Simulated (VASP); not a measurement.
# Li2O (Fm-3m) in VASP: further runs, part 2 of 2

VASP 6.6.1. Earlier steps stand in the parts before.

### 3 Single point, PBE (the cell strained)

Input file INCAR:

```
SYSTEM = Li2O
  PREC = Accurate
  ENCUT = 750
  EDIFF = 1E-6
  ISMEAR = 0
  SIGMA = 0.05
  LREAL = .FALSE.
  LASPH = .TRUE.
  NELM = 120
  ALGO = Normal
  ISIF = 2
  LWAVE = .FALSE.
  LCHARG = .FALSE.
  GGA = PE
  NBANDS = 13
  GGA_COMPAT = .FALSE.
```

Input file KPOINTS:

```
Automatic mesh
0
G
  8 8 8
  0 0 0
```

Input file POSCAR:

```
Li2O
1.0
    0.0000000000      2.2937142910      2.2937142910
    2.2937142910      0.0000000000      2.2937142910
    2.2937142910      2.2937142910      0.0000000000
Li O
2 1
Direct
    0.2500000000      0.2500000000      0.2500000000
    0.7500000000      0.7500000000      0.7500000000
    0.0000000000      0.0000000000      0.0000000000
```

Potentials or basis: VASP PAW PBE potentials, release 64 (Li_sv, O).

Launch:

```bash
$ cat potpaw_PBE.64/Li_sv/POTCAR potpaw_PBE.64/O/POTCAR > POTCAR
$ mpirun -np 1 vasp_std > vasp.out
```

OUTCAR:

```text
SYSTEM = Li2O
   PREC = Accurate
   ENCUT = 750
   EDIFF = 1E-6
   ISMEAR = 0
   LREAL = .FALSE.
   LASPH = .TRUE.
   NELM = 120
   ISIF = 2
   GGA = PE

 ion  position               nearest neighbor table
   1  0.250  0.250  0.250-   3 1.99   3 1.99   3 1.99   3 1.99   2 2.29   2 2.29   2 2.29   2 2.29
                             2 2.29   2 2.29
   2  0.750  0.750  0.750-   3 1.99   3 1.99   3 1.99   3 1.99   1 2.29   1 2.29   1 2.29   1 2.29
                             1 2.29   1 2.29
   3  0.000  0.000  0.000-   2 1.99   2 1.99   2 1.99   1 1.99   1 1.99   1 1.99   2 1.99   1 1.99

  LATTYP: Found a face centered cubic cell.
 ALAT       =     4.5874285820

  Lattice vectors:

 A1 = (   0.0000000000,   2.2937142910,   2.2937142910)
 A2 = (   2.2937142910,   0.0000000000,   2.2937142910)
 A3 = (   2.2937142910,   2.2937142910,   0.0000000000)

Analysis of symmetry for initial positions (statically):
=====================================================================
 Subroutine PRICEL returns:
 Original cell was already a primitive cell.

 Routine SETGRP: Setting up the symmetry group for a
 face centered cubic supercell.

 Subroutine GETGRP returns: Found 48 space group operations
 (whereof 48 operations were pure point group operations)
[... 178 lines left out ...]
      3     -14.0380      2.00000
      4       1.4451      2.00000
      5       1.4451      2.00000
      6       1.4451      2.00000
      7       6.8661      0.00000
      8      13.5043      0.00000
      9      13.5043      0.00000
     10      13.5043      0.00000
     11      20.6684      0.00000
     12      20.6684      0.00000
     13      20.6684      0.00000
[... 354 lines left out ...]
  band No.  band energies     occupation
      1     -41.3055      2.00000
      2     -41.3049      2.00000
      3     -13.7792      2.00000
      4      -1.0600      2.00000
      5       0.4221      2.00000
      6       0.6188      2.00000
      7       9.4940      0.00000
      8      11.8861      0.00000
      9      14.6757      0.00000
     10      15.0565      0.00000
     11      19.2165      0.00000
     12      19.5750      0.00000
     13      24.7635      0.00000

 [... further k-points ...]
[... 5 lines left out ...]
  --------------------------------------------------------------------------------------
  -------------------------------------------------------------------------------------
  Total        0.2699656      0.2699656      0.2699656      0.0000000      0.0000000      0.0000000
  in kB       17.9213631     17.9213631     17.9213631      0.0000000      0.0000000      0.0000000
  external PRESSURE =      17.9213631 kB  Pullay stress =       0.0000000 kB

 VOLUME and BASIS-vectors are now :
 -----------------------------------------------------------------------------
  energy-cutoff  :      750.00
  volume of cell :       24.14
      direct lattice vectors                 reciprocal lattice vectors
     0.000000000  2.293714291  2.293714291    -0.217987045  0.217987045  0.217987045
     2.293714291  0.000000000  2.293714291     0.217987045 -0.217987045  0.217987045
     2.293714291  2.293714291  0.000000000     0.217987045  0.217987045 -0.217987045

 POSITION                                       TOTAL-FORCE (eV/Angst)
 -----------------------------------------------------------------------------------
      1.14686      1.14686      1.14686        -0.000000     -0.000000      0.000000
      3.44057      3.44057      3.44057         0.000000      0.000000     -0.000000
      0.00000      0.00000      0.00000         0.000000      0.000000      0.000000
 -----------------------------------------------------------------------------------
    total drift:                                0.000000     -0.000000      0.000000

  FREE ENERGIE OF THE ION-ELECTRON SYSTEM (eV)
  ---------------------------------------------------
  free  energy   TOTEN  =       -14.3518386665 eV

  energy  without entropy=      -14.3518386665  energy(sigma->0) =      -14.35183867
```

OSZICAR:

```text
N       E                     dE             d eps       ncg     rms          rms(c)
DAV:   1     0.560226740193E+02    0.56023E+02   -0.73008E+03   762   0.128E+03
DAV:   2    -0.981128486156E+01   -0.65834E+02   -0.61653E+02   909   0.259E+02
DAV:   3    -0.160723194247E+02   -0.62610E+01   -0.62029E+01  1435   0.572E+01
DAV:   4    -0.161293737150E+02   -0.57054E-01   -0.57050E-01   850   0.732E+00
DAV:   5    -0.161302154884E+02   -0.84177E-03   -0.84176E-03  1129   0.513E-01    0.749E+00
DAV:   6    -0.143835344377E+02    0.17467E+01   -0.82670E+00   804   0.153E+01    0.280E+00
DAV:   7    -0.143538290580E+02    0.29705E-01   -0.17971E-01   937   0.300E+00    0.150E+00
DAV:   8    -0.143534806807E+02    0.34838E-03   -0.67348E-02   932   0.256E+00    0.439E-01
DAV:   9    -0.143514645747E+02    0.20161E-02   -0.59869E-03   932   0.648E-01    0.132E-01
DAV:  10    -0.143518601595E+02   -0.39558E-03   -0.87405E-04   884   0.227E-01    0.534E-02
DAV:  11    -0.143518370029E+02    0.23157E-04   -0.44284E-05   998   0.716E-02    0.131E-02
DAV:  12    -0.143518390209E+02   -0.20179E-05   -0.58631E-06   926   0.241E-02    0.638E-03
DAV:  13    -0.143518386665E+02    0.35434E-06   -0.23817E-06   964   0.134E-02
   1 F= -.14351839E+02 E0= -.14351839E+02  d E =-.629682E-27
```

Run time: 8.5 s. Hardware: 1 thread of Intel Xeon 6975P-C (Granite Rapids), shared host; peak memory 0.16 GiB.

Results:

```
Free energy            : -14.3518 eV
Pressure               : 1.8 GPa
Band gap on the k mesh : 5.02 eV (least direct gap 5.42 eV)
```

Caveat: the cell differs from its parent crystal (the cell strained).

### 4 Single point, PBE (the cell strained)

Input file INCAR:

```
  PREC = Accurate
  ENCUT = 750
  EDIFF = 1E-6
  ISMEAR = 0
  SIGMA = 0.05
  LREAL = False
  LASPH = True
  NELM = 120
  ALGO = Normal
  ISIF = 2
  LWAVE = False
  LCHARG = False
  GGA = PE
  NBANDS = 13
  GGA_COMPAT = False
```

Input file KPOINTS:

```
regular mesh
0
Gamma
  8 8 8
```

Input file POSCAR:

```
Li2O
1.0
    0.0000000000      2.2742858348      2.2742858348
    2.2742858348      0.0000000000      2.2742858348
    2.2742858348      2.2742858348      0.0000000000
Li O
2 1
Direct
    0.2500000000      0.2500000000      0.2500000000
    0.7500000000      0.7500000000      0.7500000000
    0.0000000000      0.0000000000      0.0000000000
```

Potentials or basis: VASP PAW PBE potentials, release 64 (Li_sv, O).

Launch:

```bash
$ cat potpaw_PBE.64/Li_sv/POTCAR potpaw_PBE.64/O/POTCAR > POTCAR
$ mpirun -np 1 vasp_std > vasp.out
```

OUTCAR:

```text
PREC = Accurate
   ENCUT = 750
   EDIFF = 1E-6
   ISMEAR = 0
   LREAL = False
   LASPH = True
   NELM = 120
   ISIF = 2
   GGA = PE

 ion  position               nearest neighbor table
   1  0.250  0.250  0.250-   3 1.97   3 1.97   3 1.97   3 1.97   2 2.27   2 2.27   2 2.27   2 2.27
                             2 2.27   2 2.27
   2  0.750  0.750  0.750-   3 1.97   3 1.97   3 1.97   3 1.97   1 2.27   1 2.27   1 2.27   1 2.27
                             1 2.27   1 2.27
   3  0.000  0.000  0.000-   2 1.97   2 1.97   2 1.97   1 1.97   1 1.97   1 1.97   2 1.97   1 1.97

  LATTYP: Found a face centered cubic cell.
 ALAT       =     4.5485716696
[... 573 lines left out ...]
     13      25.3006      0.00000

 [... further k-points ...]
[... 5 lines left out ...]
  --------------------------------------------------------------------------------------
  -------------------------------------------------------------------------------------
  Total        0.6130612      0.6130612      0.6130612      0.0000000      0.0000000      0.0000000
  in kB       41.7493106     41.7493106     41.7493106      0.0000000      0.0000000      0.0000000
  external PRESSURE =      41.7493106 kB  Pullay stress =       0.0000000 kB

 VOLUME and BASIS-vectors are now :
 -----------------------------------------------------------------------------
  energy-cutoff  :      750.00
  volume of cell :       23.53
      direct lattice vectors                 reciprocal lattice vectors
     0.000000000  2.274285835  2.274285835    -0.219849235  0.219849235  0.219849235
     2.274285835  0.000000000  2.274285835     0.219849235 -0.219849235  0.219849235
     2.274285835  2.274285835  0.000000000     0.219849235  0.219849235 -0.219849235

 POSITION                                       TOTAL-FORCE (eV/Angst)
 -----------------------------------------------------------------------------------
      1.13714      1.13714      1.13714        -0.000000     -0.000000      0.000000
      3.41143      3.41143      3.41143         0.000000      0.000000     -0.000000
      0.00000      0.00000      0.00000        -0.000000      0.000000     -0.000000
 -----------------------------------------------------------------------------------
    total drift:                                0.000000     -0.000000      0.000000

  FREE ENERGIE OF THE ION-ELECTRON SYSTEM (eV)
  ---------------------------------------------------
  free  energy   TOTEN  =       -14.3390018545 eV

  energy  without entropy=      -14.3390018545  energy(sigma->0) =      -14.33900185
```

stdout:

```text
POSCAR found type information on POSCAR LiO
 POSCAR found :  2 types and       3 ions
 scaLAPACK will be used
 LDA part: xc-table for (Slater+PW92), standard interpolation
 POSCAR, INCAR and KPOINTS ok, starting setup
 FFT: planning ... GRIDC
 FFT: planning ... GRID_SOFT
 FFT: planning ... GRID
 WAVECAR not read
 entering main loop
```

It took 8.3 s on 1 thread of Intel Xeon 6975P-C (Granite Rapids), shared host; peak memory 0.16 GiB.

Results:

| Property | Result |
| --- | --- |
| Free energy | -14.3390 eV |
| Pressure | 4.2 GPa |
| Band gap on the k mesh | 5.07 eV (least direct gap 5.62 eV) |

Caveat: the cell differs from its parent crystal (the cell strained); the cell stands under pressure. A k mesh can miss the band edges.

### 5 Overview

```csv
cell,gap on the mesh (eV),pressure (GPa)
"a = 3.189 Å, angles 60.0°, 3 atoms",5.12,6.8
"a = 3.244 Å, angles 60.0°, 3 atoms",5.02,1.8
"a = 3.216 Å, angles 60.0°, 3 atoms",5.07,4.2
```

Alike in all rows: task single point; level PBE; potentials or basis VASP PAW PBE potentials, release 64 (Li_sv, O); no spin polarisation; k mesh 8 × 8 × 8; cutoff (eV) 750; smearing gaussian 0.05 eV.

Caveats: the cell stands under pressure (at least some runs).

Absolute energies hang on the potentials; compare differences alone.
